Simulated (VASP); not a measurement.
Write the native input for VASP 6.6.1 that does the following.

- Task: single point
- Functional: LDA
- Potentials or basis: VASP PAW LDA potentials, release 64 (Cu, I)
- Cutoff: 600 eV
- k mesh: 6 × 6 × 6
- Occupations: gaussian, width 0.1 eV
- Spin: no spin polarisation
- Dipole correction: no
- Further INCAR settings: ALGO = Normal; EDIFF = 1e-06; NBANDS = 16

The structure of CuI lies in POSCAR:

```
CuI
1.0
    0.0000000000      3.0315000000      3.0315000000
    3.0315000000      0.0000000000      3.0315000000
    3.0315000000      3.0315000000      0.0000000000
Cu I
1 1
Direct
    0.2500000000      0.2500000000      0.2500000000
    0.0000000000      0.0000000000      0.0000000000
```

These files were run (other wordings do the same):

INCAR

```
ALGO     = Normal         # electronic algorithm
EDIFF    = 1E-6           # SCF threshold, eV
ENCUT    = 600            # plane-wave cutoff, eV
GGA_COMPAT= F            
ISIF     = 2              # what is computed and relaxed
ISMEAR   = 0              # smearing method
LASPH    = T              # aspherical terms in the spheres
LCHARG   = T              # write CHGCAR
LELF     = T              # ELF
LREAL    = F              # projectors in reciprocal space
LVHAR    = T            
LWAVE    = F              # write WAVECAR
NBANDS   = 16             # bands
NELM     = 120            # most SCF steps
PREC     = Accurate       # precision mode
SIGMA    = 0.1            # smearing width, eV
```

KPOINTS

```
k-points
0
Gamma
  6 6 6
```

Potentials or basis: VASP PAW LDA potentials, release 64 (Cu, I).

The run is started by

```console
$ cat potpaw_LDA.64/Cu/POTCAR potpaw_LDA.64/I/POTCAR > POTCAR
$ mpirun -np 1 vasp_std > vasp.out
```

It gave:

The pressure is -4.2 GPa and the band gap on the k mesh is 1.00 eV.

Caveat: the cell stands under tension; spin-orbit coupling is left out, which moves the levels of the heavy elements.

Run time: 17 s on 1 thread of Intel Xeon 8481C (shared host), peak memory 0.18 GiB.
